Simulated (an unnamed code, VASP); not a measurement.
**MgI2: VASP beside the unnamed code**

The input INCAR:

```
SYSTEM = MgI2
ALGO = Normal
EDIFF = 1E-7
ENCUT = 520
GGA = PE
ISIF = 2
ISMEAR = -1
LASPH = .TRUE.
LCHARG = .FALSE.
LREAL = .FALSE.
LWAVE = .FALSE.
NBANDS = 15
NELM = 80
PREC = Accurate
SIGMA = 0.02
```

The input KPOINTS:

```
k-points
0
G
  8 8 8
  0 0 0
```

The input POSCAR:

```
MgI2
1.0
    1.9970652229      1.1530061440      7.2810807695
   -1.9970652229      1.1530061440      7.2810807695
    0.0000000000     -2.3060122880      7.2810807695
Mg I
1 2
Direct
   -0.0000100360     -0.0000100360     -0.0000100360
    0.4179194844      0.4179194844      0.4179194844
    0.2487572183      0.2487572183      0.2487572183
```

Input for the unnamed code:

```yaml
crystal:
  lattice:
    - [1.9970652229, 1.153006144, 7.2810807695]
    - [-1.9970652229, 1.153006144, 7.2810807695]
    - [0.0, -2.306012288, 7.2810807695]
  atoms:
    - { symbol: Mg, position: [-1.0036e-05, -1.0036e-05, -1.0036e-05] }
    - { symbol: I, position: [0.4179194844, 0.4179194844, 0.4179194844] }
    - { symbol: I, position: [0.2487572183, 0.2487572183, 0.2487572183] }
kpoints:
  mp_grid: { grid: [8, 8, 8] }
  band_path:
    path:
      - [0.0, 0.0, 0.0]
      - [-0.5, -0.5, -0.5]
      - [-0.5, -0.1840196437, -0.8159803563]
      - [-0.1840196437, 0.1840196437, -0.5]
      - [0.0, 0.0, -0.5]
      - [0.0, 0.3420098218, -0.3420098218]
      - [-0.3420098218, 0.0, -0.6579901782]
      - [-0.5, 0.0, -0.5]
    npoints: 1
hamiltonian:
  xc: pbe
scf:
  occupations: { method: fermi_dirac, width: 0.02 }
  n_extra_bands: 4
output:
  forces: true
  stress: true
  eigenvalues: true
```

Change from the starting cell: epitaxial_xy strain -1.5%.

Alike in both runs: task single point; functional PBE; k mesh 8 × 8 × 8; occupations fermi-dirac, width 0.02 eV; no spin polarisation.

|  | VASP | unnamed code |
| --- | --- | --- |
| version | VASP 6.6.1 | unnamed code |
| potentials or method | VASP PAW PBE potentials, release 64 (Mg, I) | plane waves, PAW |
| plane-wave cutoff (eV) | 520 | 420 |
| valence electrons in the cell | 16 | 44 |

The unnamed code gave:

```
gap on the k mesh at the Fermi level (eV)                     : 2.65
pressure (GPa)                                                : 1.9
traceless stress, the component that is largest in VASP (GPa) : -0.61
rms of the force components (eV/Å)                            : 0.005
```

Estimate VASP's values.

gap on the k mesh at the Fermi level (eV): 2.64; pressure (GPa): 1.9; traceless stress, the component that is largest in VASP (GPa): -0.60; rms of the force components (eV/Å): 0.000.

Atom by atom the forces differ by 0.004 eV/Å (rms over components). VASP's potentials hold 16 valence electrons a cell and the unnamed code's 44, so a difference there can come from the potentials and not from the codes.

Neither program's run includes spin-orbit coupling.
